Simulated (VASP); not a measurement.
# Cu (P6/mmm) in VASP: a series of runs

The runs below take Cu through single point, relaxation of shape and atoms at fixed volume, with PBE.

Everything below comes from runs of VASP 6.6.1. Logs are shortened: lines on timing, memory, paths and dates and some standing lists are left out, and cuts for length are marked.

## Step 1: The cell of the first run

Symmetry: P6/mmm, No. 191, hexagonal system. Conventional cell: a = 2.281 Å, b = 2.281 Å, c = 2.195 Å, α = 90.00°, β = 90.00°, γ = 120.00°. Within 2.9 Å of Cu (site symmetry 6/mmm) lie 8 Cu at 2.19 to 2.28 Å.

This isn't the form of Cu at room conditions, which is fcc.

## Step 2: Single point, PBE

INCAR reads:

```
PREC = Accurate
ENCUT = 600
EDIFF = 1E-6
ISMEAR = -1
SIGMA = 0.05
LREAL = F
LASPH = T
NELM = 120
ALGO = Normal
ISIF = 2
LWAVE = F
LCHARG = T
GGA = PE
LELF = T
LVHAR = T
NBANDS = 12
GGA_COMPAT = F
```

KPOINTS reads:

```
regular mesh
0
Gamma
  17 17 16
```

POSCAR reads:

```
Cu
1.0
    2.2808045951      0.0000000000      0.0000000000
   -1.1404022976      1.9752347205      0.0000000000
    0.0000000000      0.0000000000      2.1949017365
Cu
1
Direct
    0.0000000000      0.0000000000      0.0000000000
```

Potentials or basis: VASP PAW PBE potentials, release 64 (Cu).

Command:

```
$ cat potpaw_PBE.64/Cu/POTCAR > POTCAR
$ mpirun -np 1 vasp_std > vasp.out
```

OUTCAR:

```text
PREC = Accurate
   ENCUT = 600
   EDIFF = 1E-6
   ISMEAR = -1
   LREAL = F
   LASPH = T
   NELM = 120
   ISIF = 2
   GGA = PE

 ion  position               nearest neighbor table
   1  0.000  0.000  0.000-

  LATTYP: Found a hexagonal cell.
 ALAT       =     2.2808045951
 C/A-ratio  =     0.9623365988

  Lattice vectors:

 A1 = (   2.2808045951,   0.0000000000,   0.0000000000)
 A2 = (  -1.1404022976,   1.9752347205,   0.0000000000)
 A3 = (   0.0000000000,   0.0000000000,   2.1949017365)

Analysis of symmetry for initial positions (statically):
=====================================================================
 Subroutine PRICEL returns:
 Original cell was already a primitive cell.

 Routine SETGRP: Setting up the symmetry group for a
 hexagonal supercell.

 Subroutine GETGRP returns: Found 24 space group operations
 (whereof 24 operations were pure point group operations)
 out of a pool of 24 trial point group operations.

The static configuration has the point symmetry D_6h.

Analysis of symmetry for dynamics (positions and initial velocities):
=====================================================================
 Subroutine PRICEL returns:
 Original cell was already a primitive cell.

 Routine SETGRP: Setting up the symmetry group for a
 hexagonal supercell.

 Subroutine GETGRP returns: Found 24 space group operations
 (whereof 24 operations were pure point group operations)
 out of a pool of 24 trial point group operations.

The dynamic configuration has the point symmetry D_6h.

 Subroutine INISYM returns: Found 24 space group operations
 (whereof 24 operations are pure point group operations),
 and found     1 'primitive' translations

----------------------------------------------------------------------------------------

                                     Primitive cell

  volume of cell :       9.8883

  direct lattice vectors                    reciprocal lattice vectors
     2.280804595  0.000000000  0.000000000     0.438441768  0.253134473  0.000000000
    -1.140402298  1.975234721  0.000000000     0.000000000  0.506268946  0.000000000
     0.000000000  0.000000000  2.194901736     0.000000000  0.000000000  0.455601261

  length of vectors
     2.280804595  2.280804595  2.194901736     0.506268946  0.506268946  0.455601261

  position of ions in fractional coordinates (direct lattice)
     0.000000000  0.000000000  0.000000000

  ion indices of the primitive-cell ions
   primitive index   ion index
                 1           1

----------------------------------------------------------------------------------------

 KPOINTS: regular mesh

Automatic generation of k-mesh.
 Grid dimensions read from file:
 generate k-points for:   17   17   16

 Generating k-lattice:

  Cartesian coordinates                     Fractional coordinates (reciprocal lattice)
     0.025790692  0.014890263  0.000000000     0.058823529  0.000000000  0.000000000
     0.000000000  0.029780526  0.000000000     0.000000000  0.058823529  0.000000000
     0.000000000  0.000000000  0.028475079     0.000000000  0.000000000  0.062500000

  Length of vectors
     0.029780526  0.029780526  0.028475079

  Shift w.r.t. Gamma in fractional coordinates (k-lattice)
     0.000000000  0.000000000  0.000000000

 Subroutine IBZKPT returns following result:
 ===========================================

 Found    297 irreducible k-points:

 Following reciprocal coordinates:
            Coordinates               Weight
  0.000000  0.000000  0.000000      1.000000
  0.058824 -0.000000  0.000000      6.000000
  0.117647  0.000000  0.000000      6.000000
  0.176471 -0.000000  0.000000      6.000000
  0.235294  0.000000  0.000000      6.000000
  0.294118  0.000000  0.000000      6.000000
[... 16 lines left out ...]
  0.411765  0.117647  0.000000     12.000000
  0.176471  0.176471  0.000000      6.000000
 [... further k-points ...]
   k-points           NKPTS =    297   k-points in BZ     NKDIM =    297   number of bands    NBANDS=     12
   number of dos      NEDOS =    301   number of ions     NIONS =      1
   total plane-waves  NPLWV =   5832
   dimension x,y,z NGX =    18 NGY =   18 NGZ =   18
   dimension x,y,z NGXF=    36 NGYF=   36 NGZF=   36
   ions per type =               1
   NGX,Y,Z   is equivalent  to a cutoff of  13.12, 13.12, 13.63 a.u.
   NGXF,Y,Z  is equivalent  to a cutoff of  26.24, 26.24, 27.27 a.u.
 SYSTEM =  unknown system
   PREC   = accura    normal or accurate (medium, high low for compatibility)
   ISTART =      0    job   : 0-new  1-cont  2-samecut
   ICHARG =      2    charge: 1-file 2-atom 10-const
   ISPIN  =      1    spin polarized calculation?
   LNONCOLLINEAR =      F non collinear calculations
   LSORBIT =      F    spin-orbit coupling
   LASPH  =      T    aspherical Exc in radial PAW
   ENCUT  =  600.0 eV  44.10 Ry    6.64 a.u.   4.56  4.56  4.38*2*pi/ulx,y,z
   NELM   =    120;   NELMIN=  2; NELMDL= -5     # of ELM steps
   EDIFF  = 0.1E-05   stopping-criterion for ELM
   LREAL  =      F    real-space projection
   EDIFFG = 0.1E-04   stopping-criterion for IOM
   NSW    =      0    number of steps for IOM
   IBRION =     -1    ionic relax: 0-MD 1-quasi-New 2-CG
   NFREE  =      0    steps in history (QN), initial steepest desc. (CG)
   ISIF   =      2    stress and relaxation
   ISYM   =      2    0-nonsym 1-usesym 2-fastsym
   POTIM  = 0.5000    time-step for ionic-motion
   TEBEG  =    0.0;   TEEND  =   0.0 temperature during run
   PSTRESS=    0.0 pullay stress
   NELECT =      11.0000    total number of electrons
   NUPDOWN=      -1.0000    fix difference up-down
   EMIN   =  10.00;   EMAX   =-10.00  energy-range for DOS
   EFERMI =   0.00;   METHOD = LEGACY
   ISMEAR =    -1;   SIGMA  =   0.05  broadening in eV -4-tet -1-fermi 0-gaus
   EFERMI_NEDOS =   21; number of points for ismear=-14 and -15
   IALGO  =     38    algorithm
   IMIX   =      4    mixing-type and parameters
     AMIX     =   0.40;   BMIX     =  1.00
     AMIX_MAG =   1.60;   BMIX_MAG =  1.00
  volume/ion in A,a.u.               =       9.89        66.73
  Fermi-wavevector in a.u.,A,eV,Ry     =   1.696283  3.205511 39.149100  2.877378
  Thomas-Fermi vector in A             =   2.777174
   LORBIT       =      0    0 simple, 1 ext, 2 COOP (PROOUT), +10 PAW based schemes
   GGA     = PE    functional components
   LHFCALC =     F    Hartree Fock is set to
   AEXX    =    0.0000 exact exchange contribution
   IVDW    =     0    specifies the selected vdW correction
   LEPSILON=     F    determine dielectric tensor
   LRPA    =     F    only Hartree local field effects (RPA)
 non-spin polarized calculation
  energy-cutoff  :      600.00
  volume of cell :        9.89
 maximum number of plane-waves:       345
   NGX =  9   NGY =  9   NGZ =  9

 number of electron      11.0000015 magnetization

 Free energy of the ion-electron system (eV)
  ---------------------------------------------------
  ext. energy  EPLUGINS =         0.00000000
  ---------------------------------------------------
  free energy    TOTEN  =        -2.98298139 eV

  energy without entropy =       -2.98158686  energy(sigma->0) =       -2.98228412

 E-fermi :  10.0131     XC(G=0): -13.7371

 val. band max:        9.9976703199   @ k =   0.1765   0.0588   0.4375
 cond. band min:      10.0205632756   @ k =   0.2941   0.1765   0.1250
 fundamental gap:      0.0228929557
 Fermi energy:        10.0131312581

 k-point     1 :       0.0000    0.0000    0.0000
  band No.  band energies     occupation
      1      -0.7130      2.00000
      2       4.5051      2.00000
      3       6.3201      2.00000
      4       6.3201      2.00000
      5       8.3464      2.00000
      6       8.3464      2.00000
      7      29.9558      0.00000
      8      34.5322      0.00000
      9      35.3017      0.00000
     10      38.2810      0.00000
     11      38.2810      0.00000
     12      40.4160      0.00000

 k-point     2 :       0.0588   -0.0000    0.0000
  band No.  band energies     occupation
      1      -0.5693      2.00000
      2       4.5388      2.00000
      3       6.2651      2.00000
      4       6.3849      2.00000
      5       8.2991      2.00000
      6       8.3379      2.00000
      7      30.1538      0.00000
      8      33.6432      0.00000
      9      35.2199      0.00000
     10      36.8865      0.00000
     11      36.9651      0.00000
     12      41.9599      0.00000

 k-point     3 :       0.1176    0.0000    0.0000
  band No.  band energies     occupation
      1      -0.1452      2.00000
      2       4.6343      2.00000
      3       6.1166      2.00000
      4       6.5734      2.00000
      5       8.1658      2.00000
      6       8.3135      2.00000
      7      30.7372      0.00000
      8      31.0421      0.00000
      9      34.9398      0.00000
     10      34.9508      0.00000
     11      36.3850      0.00000
     12      44.3473      0.00000
[... 286 lines left out ...]
 k-point    23 :       0.4118    0.1176    0.0000
  band No.  band energies     occupation
      1       4.0099      2.00000
      2       5.1615      2.00000
      3       6.9651      2.00000
      4       7.1682      2.00000
      5       7.9917      2.00000
      6      10.1492      0.12350
      7      15.1331      0.00000
      8      24.0872      0.00000
      9      37.6949      0.00000
     10      38.0453      0.00000
     11      40.5227      0.00000
     12      43.1948      0.00000

 k-point    24 :       0.1765    0.1765    0.0000
  band No.  band energies     occupation
      1       2.7042      2.00000
      2       5.1748      2.00000
      3       5.3349      2.00000
      4       7.5460      2.00000
      5       8.0819      2.00000
      6       8.0979      2.00000
      7      23.5196      0.00000
      8      24.2721      0.00000
      9      34.8101      0.00000
     10      36.5589      0.00000
     11      41.2283      0.00000
     12      44.5183      0.00000

 [... further k-points ...]

------------------------ aborting loop because EDIFF is reached ----------------------------------------

  FORCE on cell =-STRESS in cart. coord.  units (eV):
  Direction    XX          YY          ZZ          XY          YZ          ZX
  --------------------------------------------------------------------------------------
  -------------------------------------------------------------------------------------
  Total        3.9953339      3.9953339      3.9681946     -0.0000000      0.0000000      0.0000000
  in kB      647.3539339    647.3539339    642.9566237     -0.0000000      0.0000000      0.0000000
  external PRESSURE =     645.8881638 kB  Pullay stress =       0.0000000 kB

 VOLUME and BASIS-vectors are now :
 -----------------------------------------------------------------------------
  energy-cutoff  :      600.00
  volume of cell :        9.89
      direct lattice vectors                 reciprocal lattice vectors
     2.280804595  0.000000000  0.000000000     0.438441768  0.253134473  0.000000000
    -1.140402298  1.975234721  0.000000000     0.000000000  0.506268946  0.000000000
     0.000000000  0.000000000  2.194901736     0.000000000  0.000000000  0.455601261

 POSITION                                       TOTAL-FORCE (eV/Angst)
 -----------------------------------------------------------------------------------
      0.00000      0.00000      0.00000         0.000000      0.000000      0.000000
 -----------------------------------------------------------------------------------
    total drift:                                0.000000      0.000000      0.000000

  FREE ENERGIE OF THE ION-ELECTRON SYSTEM (eV)
  ---------------------------------------------------
  free  energy   TOTEN  =        -2.9829813907 eV

  energy  without entropy=       -2.9815868577  energy(sigma->0) =       -2.98228412
```

It took 27 s on 1 thread of Intel Xeon 8481C, shared host; peak memory 0.15 GiB.

What came out:

```
Free energy            : -2.9830 eV
Pressure               : 64.6 GPa
Band gap on the k mesh : zero (an odd number of electrons rules out a gap without spin polarisation)
```

Caveat: the cell stands under pressure.

(Continued in part 2 of 2.)

The gap in the log of VASP goes by the Fermi energy; the results here count the filled bands.